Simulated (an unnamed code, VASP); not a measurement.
**One calculation of Rb, two programs**

The input INCAR:

```
SYSTEM = Rb
PREC     = Accurate       ! precision mode
ENCUT    = 520            ! plane-wave cutoff, eV
EDIFF    = 1E-6           ! SCF threshold, eV
ISMEAR   = -1             ! smearing method
SIGMA    = 0.1            ! smearing width, eV
LREAL    = .False.        ! projectors in reciprocal space
LASPH    = .True.         ! aspherical terms in the spheres
NELM     = 80             ! most SCF steps
ALGO     = Normal         ! electronic algorithm
ISIF     = 2              ! what is computed and relaxed
LWAVE    = .False.        ! write WAVECAR
LCHARG   = .True.         ! write CHGCAR
GGA      = CA             ! functional
LELF     = .True.         ! ELF
LVHAR    = .True.       
NBANDS   = 20             ! bands
```

Contents of KPOINTS:

```
regular mesh
0
Gamma
  6 6 8
  0 0 0
```

Contents of POSCAR:

```
Rb
1.0
    7.6841191809      0.0000000000      0.0000000000
   -3.8420595904      6.6546424163      0.0000000000
    0.0000000000      0.0000000000      4.5925762344
Rb
3
Direct
    1.0000000000      1.0000000000      0.0000000000
    0.3333333333      0.6666666667      0.5000000000
    0.6666666667      0.3333333333      0.5000000000
```

Input for the unnamed code:

```yaml
crystal:
  lattice:
    - [7.6841191809, 0.0, 0.0]
    - [-3.8420595904, 6.6546424163, 0.0]
    - [0.0, 0.0, 4.5925762344]
  atoms:
    - { symbol: Rb, position: [1.0, 1.0, 0.0] }
    - { symbol: Rb, position: [0.3333333333, 0.6666666667, 0.5] }
    - { symbol: Rb, position: [0.6666666667, 0.3333333333, 0.5] }
hamiltonian:
  xc: lda
  pseudopotentials:
    kind: paw
    paw:
      Rb: "pseudopotentials/Rb.paw"
basis:
  ecutwfc: 420
  fft_grid_basis: typed
kpoints:
  mp_grid: { grid: [6, 6, 8], shift: [0, 0, 0] }
magnetization:
  spin_polarized: false
scf:
  occupations: { method: fermi_dirac, width: 0.1 }
  lower_state_search: "off"
output:
  stress: true
  write_density: true
  write_potential: true
  elf: true
  volumetric_format: npy
```

Alike in both runs: task single point; functional LDA; k mesh 6 × 6 × 8; occupations fermi-dirac, width 0.1 eV; no spin polarisation.

```csv
,VASP,unnamed code
version,VASP 6.6.1,unnamed code
potentials or method,"VASP PAW LDA potentials, release 64 (Rb_sv), cutoff 520 eV","plane waves (420 eV) with PAW, scalar-relativistic"
valence electrons in the cell,27,27
```

```csv
,VASP,unnamed code,unnamed code less VASP
pressure (GPa),0.0,0.0,0.00
```

LDA's correlation is that of Perdew and Zunger in VASP and of Perdew and Wang (1992) in the unnamed code.
